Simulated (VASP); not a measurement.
# Nb in VASP: notebook, part 3 of 3

VASP 6.6.1. Earlier steps stand in the parts before.

## 5. Electric field gradients, PBEsol (equal xx and yy strain of -1 %)

INCAR reads:

```
SYSTEM = Nb
PREC = Accurate
ENCUT = 400
EDIFF = 1E-8
ISMEAR = -1
SIGMA = 0.08
LREAL = .FALSE.
LASPH = .TRUE.
NELM = 120
ALGO = Normal
ISIF = 2
LWAVE = .FALSE.
LCHARG = .FALSE.
GGA = PS
LEFG = .TRUE.
NBANDS = 12
GGA_COMPAT = .FALSE.
```

KPOINTS reads:

```
regular mesh
0
G
  13 13 13
  0 0 0
```

POSCAR reads:

```
Nb
1.0
    0.0000000000      2.0938500000      2.1150000000
    2.0938500000      0.0000000000      2.1150000000
    2.0938500000      2.0938500000      0.0000000000
Nb
1
Direct
    0.0000000000      0.0000000000      0.0000000000
```

Potentials or basis: VASP PAW PBE potentials, release 64 (Nb_sv).

Started as:

```
$ cat potpaw_PBE.64/Nb_sv/POTCAR > POTCAR
$ mpirun -np 1 vasp_std > vasp.out
```

OUTCAR:

```text
SYSTEM = Nb
   PREC = Accurate
   ENCUT = 400
   EDIFF = 1E-8
   ISMEAR = -1
   LREAL = .FALSE.
   LASPH = .TRUE.
   NELM = 120
   ISIF = 2
   GGA = PS

 ion  position               nearest neighbor table
   1  0.000  0.000  0.000-

  LATTYP: Found a body centered tetragonal cell.
 ALAT       =     2.9611510676
 C/A-ratio  =     1.4284985479

  Lattice vectors:

 A1 = (  -2.0938500000,   0.0000000000,   2.1150000000)
 A2 = (   2.0938500000,   0.0000000000,   2.1150000000)
 A3 = (   0.0000000000,   2.0938500000,  -2.1150000000)

Analysis of symmetry for initial positions (statically):
[... 563 lines left out ...]

  FREE ENERGIE OF THE ION-ELECTRON SYSTEM (eV)
  ---------------------------------------------------
  free  energy   TOTEN  =       -10.6102581982 eV

  energy  without entropy=      -10.5773750038  energy(sigma->0) =      -10.59381660

 Electric field gradients (V/A^2)
---------------------------------------------------------------------
 ion       V_xx      V_yy      V_zz      V_xy      V_xz      V_yz
---------------------------------------------------------------------
   1       3.130     3.130    -6.260     0.000     0.000     0.000
---------------------------------------------------------------------

 Electric field gradients after diagonalization (V/A^2)
 (convention: |V_zz| > |V_xx| > |V_yy|)
----------------------------------------------------------------------
 ion       V_xx      V_yy      V_zz     asymmetry (V_yy - V_xx)/ V_zz
----------------------------------------------------------------------
   1       3.130     3.129    -6.260       0.000
----------------------------------------------------------------------

           NMR quadrupolar parameters

 Cq : quadrupolar parameter    Cq=e*Q*V_zz/h
 eta: asymmetry parameters     (V_yy - V_xx)/ V_zz
 Q  : nuclear electric quadrupole moment in mb (millibarn)
----------------------------------------------------------------------
 ion       Cq(MHz)       eta       Q (mb)
----------------------------------------------------------------------
   1      -0.015       0.000       1.000
----------------------------------------------------------------------
```

Wall time 24 s (1 thread of Intel Xeon 8481C, shared host); peak memory 0.14 GiB.

Results:

* Free energy: -10.6103 eV
* Pressure: -4.4 GPa
* Band gap on the k mesh: zero (an odd number of electrons rules out a gap without spin polarisation)
* Largest electric field gradient by atom: Nb -6.3 V/Å²

Levels at points of the mesh, in eV from the Fermi level:
| k point | band 2 | band 3 | band 4 | band 5 | band 6 | band 7 | band 8 | band 9 | band 10 | band 11 |
| --- | --- | --- | --- | --- | --- | --- | --- | --- | --- | --- |
| (0.00, 0.00, 0.00) | -30.05 | -30.05 | -30.05 | -6.24 | 0.03 | 0.15 | 0.15 | 2.67 | 2.83 | 11.86 |

Electric field gradients, principal values (V/Å²):
| atom | least | middle | greatest (by size) |
| --- | --- | --- | --- |
| 1 Nb | 3.129 | 3.130 | -6.260 |

Caveat: the cell differs from its parent crystal (equal xx and yy strain of -1 %); the cell stands under tension; without QUAD_EFG the Cq values of the log hold for a quadrupole moment of 1 mb, not for the nuclei; the PAW data sets were made with another functional, which shifts forces and pressure a little.

## 6. Electric field gradients, PBEsol (zz strain of -1 %)

INCAR is that of step 5.

KPOINTS reads:

```
Automatic mesh
0
G
  13 13 13
  0 0 0
```

POSCAR reads:

```
Nb
1.0
    0.0000000000      2.1150000000      2.0938500000
    2.1150000000      0.0000000000      2.0938500000
    2.1150000000      2.1150000000      0.0000000000
Nb
1
Direct
    0.0000000000      0.0000000000      0.0000000000
```

Potentials or basis: VASP PAW PBE potentials, release 64 (Nb_sv).

Started as:

```
$ cat potpaw_PBE.64/Nb_sv/POTCAR > POTCAR
$ mpirun -np 1 vasp_std > vasp.out
```

OUTCAR:

```text
SYSTEM = Nb
   PREC = Accurate
   ENCUT = 400
   EDIFF = 1E-8
   ISMEAR = -1
   LREAL = .FALSE.
   LASPH = .TRUE.
   NELM = 120
   ISIF = 2
   GGA = PS

 ion  position               nearest neighbor table
   1  0.000  0.000  0.000-

  LATTYP: Found a body centered tetragonal cell.
 ALAT       =     2.9910616844
 C/A-ratio  =     1.4000714267

  Lattice vectors:

 A1 = (   0.0000000000,  -2.1150000000,  -2.0938500000)
 A2 = (   0.0000000000,   2.1150000000,  -2.0938500000)
 A3 = (   2.1150000000,   0.0000000000,   2.0938500000)

Analysis of symmetry for initial positions (statically):
=====================================================================
 Subroutine PRICEL returns:
 Original cell was already a primitive cell.

 Routine SETGRP: Setting up the symmetry group for a
 body centered tetragonal supercell.

 Subroutine GETGRP returns: Found 16 space group operations
 (whereof 16 operations were pure point group operations)
 out of a pool of 16 trial point group operations.

The static configuration has the point symmetry D_4h.

Analysis of symmetry for dynamics (positions and initial velocities):
=====================================================================
 Subroutine PRICEL returns:
 Original cell was already a primitive cell.

 Routine SETGRP: Setting up the symmetry group for a
 body centered tetragonal supercell.

 Subroutine GETGRP returns: Found 16 space group operations
 (whereof 16 operations were pure point group operations)
 out of a pool of 16 trial point group operations.

The dynamic configuration has the point symmetry D_4h.

 Subroutine INISYM returns: Found 16 space group operations
 (whereof 16 operations are pure point group operations),
[... 153 lines left out ...]
      4     -19.2337      2.00000
      5       4.6265      2.00000
      6      10.9273      0.52624
      7      10.9273      0.52624
      8      11.0441      0.15322
      9      13.4864      0.00000
     10      13.6412      0.00000
     11      22.6973      0.00000
     12      27.3419      0.00000
[... 331 lines left out ...]
 k-point    24 :       0.4615    0.1538    0.0000
  band No.  band energies     occupation
      1     -43.6219      2.00000
      2     -20.2934      2.00000
      3     -19.5200      2.00000
      4     -19.4628      2.00000
      5       7.6469      2.00000
      6       9.8554      1.99999
      7      10.8700      0.84471
      8      11.5428      0.00033
      9      15.6553      0.00000
     10      16.0344      0.00000
     11      21.6302      0.00000
     12      24.4438      0.00000

 [... further k-points ...]
[... 5 lines left out ...]
  --------------------------------------------------------------------------------------
  -------------------------------------------------------------------------------------
  Total       -0.5903280     -0.5903280     -0.9133634      0.0000000      0.0000000      0.0000000
  in kB      -50.4902621    -50.4902621    -78.1192210      0.0000000      0.0000000      0.0000000
  external PRESSURE =     -59.6999151 kB  Pullay stress =       0.0000000 kB

 VOLUME and BASIS-vectors are now :
 -----------------------------------------------------------------------------
  energy-cutoff  :      400.00
  volume of cell :       18.73
      direct lattice vectors                 reciprocal lattice vectors
     0.000000000  2.115000000  2.093850000    -0.236406619  0.236406619  0.238794565
     2.115000000  0.000000000  2.093850000     0.236406619 -0.236406619  0.238794565
     2.115000000  2.115000000  0.000000000     0.236406619  0.236406619 -0.238794565

 POSITION                                       TOTAL-FORCE (eV/Angst)
 -----------------------------------------------------------------------------------
      0.00000      0.00000      0.00000         0.000000     -0.000000      0.000000
 -----------------------------------------------------------------------------------
    total drift:                                0.000000     -0.000000     -0.000000

  FREE ENERGIE OF THE ION-ELECTRON SYSTEM (eV)
  ---------------------------------------------------
  free  energy   TOTEN  =       -10.6051882994 eV

  energy  without entropy=      -10.5722579917  energy(sigma->0) =      -10.58872315

 Electric field gradients (V/A^2)
---------------------------------------------------------------------
 ion       V_xx      V_yy      V_zz      V_xy      V_xz      V_yz
---------------------------------------------------------------------
   1      -3.195    -3.195     6.389     0.000     0.000     0.000
---------------------------------------------------------------------

 Electric field gradients after diagonalization (V/A^2)
 (convention: |V_zz| > |V_xx| > |V_yy|)
----------------------------------------------------------------------
 ion       V_xx      V_yy      V_zz     asymmetry (V_yy - V_xx)/ V_zz
----------------------------------------------------------------------
   1      -3.195    -3.195     6.389       0.000
----------------------------------------------------------------------

           NMR quadrupolar parameters

 Cq : quadrupolar parameter    Cq=e*Q*V_zz/h
 eta: asymmetry parameters     (V_yy - V_xx)/ V_zz
 Q  : nuclear electric quadrupole moment in mb (millibarn)
----------------------------------------------------------------------
 ion       Cq(MHz)       eta       Q (mb)
----------------------------------------------------------------------
   1       0.015       0.000       1.000
----------------------------------------------------------------------
```

stdout:

```text
POSCAR found type information on POSCAR Nb
 POSCAR found :  1 types and       1 ions
 scaLAPACK will be used
 -----------------------------------------------------------------------------
|                                                                             |
|                                                                             |
|     You enforced a specific xc type in the INCAR file but a different       |
|     I HOPE YOU KNOW WHAT YOU ARE DOING!                                     |
|                                                                             |
 -----------------------------------------------------------------------------

 LDA part: xc-table for (Slater+PW92), standard interpolation
 POSCAR, INCAR and KPOINTS ok, starting setup
 FFT: planning ... GRIDC
 FFT: planning ... GRID_SOFT
 FFT: planning ... GRID
 WAVECAR not read
 entering main loop
ion   1
```

It took 20 s on 1 thread of Intel Xeon 8481C, shared host; peak memory 0.14 GiB.

Results:

| Quantity | Value |
| --- | --- |
| Free energy | -10.6052 eV |
| Pressure | -6.0 GPa |
| Band gap on the k mesh | zero (an odd number of electrons rules out a gap without spin polarisation) |
| Largest electric field gradient by atom | Nb +6.4 V/Å² |

Stress tensor (GPa, compression positive):
```
-5.05  0.00  0.00
 0.00 -5.05  0.00
 0.00  0.00 -7.81
```

Electric field gradients, principal values (V/Å²):
| atom | least | middle | greatest (by size) |
| --- | --- | --- | --- |
| 1 Nb | -3.195 | -3.195 | 6.389 |

Caveat: the cell differs from its parent crystal (zz strain of -1 %); the cell stands under tension; without QUAD_EFG the Cq values of the log hold for a quadrupole moment of 1 mb, not for the nuclei; the PAW data sets were made with another functional, which shifts forces and pressure a little.

## 7. Overview

```csv
cell,gap on the mesh (eV),pressure (GPa)
"a = 2.961, b = 2.961, c = 2.991 Å, angles 59.7, 59.7, 60.7°, 1 atom",none,-4.4
"a = 2.947 Å, angles 62.0°, 1 atom",none,-7.7
"a = 3.037 Å, angles 58.0°, 1 atom",none,-7.5
"a = 2.976, b = 2.976, c = 2.961 Å, angles 60.2, 60.2, 59.7°, 1 atom",none,-4.4
"a = 2.976, b = 2.976, c = 2.991 Å, angles 59.8, 59.8, 60.3°, 1 atom",none,-6.0
```

Alike in all rows: task electric field gradients; level PBEsol; potentials or basis VASP PAW PBE potentials, release 64 (Nb_sv); no spin polarisation; k mesh 13 × 13 × 13; cutoff (eV) 400; smearing fermi-dirac 0.08 eV.

Caveats: the PAW data sets were made with another functional, which shifts forces and pressure a little; the cell stands under tension (at least some runs); the stress differs along the axes, from -8 to -3 GPa (at least some runs).

Total energies depend on the potentials used, so only differences within one code and one set of settings carry meaning.
